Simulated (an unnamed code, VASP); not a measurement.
Given: the input of a run of the unnamed code on CoO.

The input input.yaml:

```yaml
crystal:
  lattice:
    - [2.85629923, 0.0, 0.0]
    - [-1.42814961, 2.47362769, 0.0]
    - [0.0, 0.0, 2.78760653]
  atoms:
    - { symbol: Co, position: [0.0, 0.0, 0.0], spin: 3.5 }
    - { symbol: O, position: [0.6666666667, 0.3333333333, 0.5] }
hamiltonian:
  xc: pbe
  pseudopotentials: { kind: paw }
magnetization:
  spin_polarized: true
kpoints:
  mp_grid: { grid: [11, 11, 10] }
scf:
  occupations: { method: fermi_dirac, width: 0.05 }
output:
  forces: true
  stress: true
  eigenvalues: true
```

Potentials or basis: unnamed-code PAW.

Run with:

```console
$ dft run input.yaml --threads 2 --pin off --max-ram 5632MiB --backend cpu --events-out ev --progress --plain --runs-dir out
```

Problem. Set up the same calculation for VASP 6.6.1. Potentials there: VASP PAW PBE potentials, release 64 (Co_sv, O).

Solution. As run (the cutoff follows the program's own potentials):

File INCAR:

```
SYSTEM = CoO
ALGO = Normal
EDIFF = 1E-6
ENCUT = 700
GGA = PE
GGA_COMPAT = .False.
ISIF = 2
ISMEAR = -1
ISPIN = 2
LASPH = .True.
LCHARG = .True.
LELF = .True.
LMAXMIX = 4
LORBIT = 11
LREAL = .False.
LVHAR = .True.
LWAVE = .False.
MAGMOM = 3.5 0
NBANDS = 22
NELM = 200
PREC = Accurate
SIGMA = 0.05
```

Contents of KPOINTS:

```
k-points
0
Gamma
  11 11 10
  0 0 0
```

The input POSCAR:

```
CoO
1.0
    2.8562992300      0.0000000000      0.0000000000
   -1.4281496100      2.4736276900      0.0000000000
    0.0000000000      0.0000000000      2.7876065300
Co O
1 1
Direct
    0.0000000000      0.0000000000      0.0000000000
    0.6666666667      0.3333333333      0.5000000000
```

Potentials or basis: VASP PAW PBE potentials, release 64 (Co_sv, O).

The run is started by

```console
$ cat potpaw_PBE.64/Co_sv/POTCAR potpaw_PBE.64/O/POTCAR > POTCAR
$ mpirun -np 1 vasp_std > vasp.out
```

Both were run:

|  | VASP | unnamed code | unnamed code less VASP |
| --- | --- | --- | --- |
| gap on the k mesh at the Fermi level (eV) | none | none | - |
| pressure (GPa) | -9.0 | -7.8 | +1.21 |
| traceless stress, the component that is largest in VASP (GPa) | -2.99 | -2.91 | +0.076 |
| net moment per atom (μB) | 1.50 | 1.50 | 0.000 |
| size of the moment on the site where the two differ most (μB) | 0.39 | 0.41 | +0.027 |

Site moments also hang on the region over which each program counts them. A gap of «none» marks a metal or a gap that the smearing closes. The functional is the same, so the differences come from potentials, cutoffs and numerics.

Cost of the runs:

- unnamed code: 5.9 s of wall time on 2 threads of an Arm Neoverse V2, started by `dft run input.yaml --threads 2 --pin off --max-ram 5632MiB --backend cpu --events-out ev --progress --plain --runs-dir out`.

Each time is that of a single run on a host shared with other jobs, which can slow it. A time includes anything else that the run computed. The unnamed code was a development build. These times show the scale of the cost.
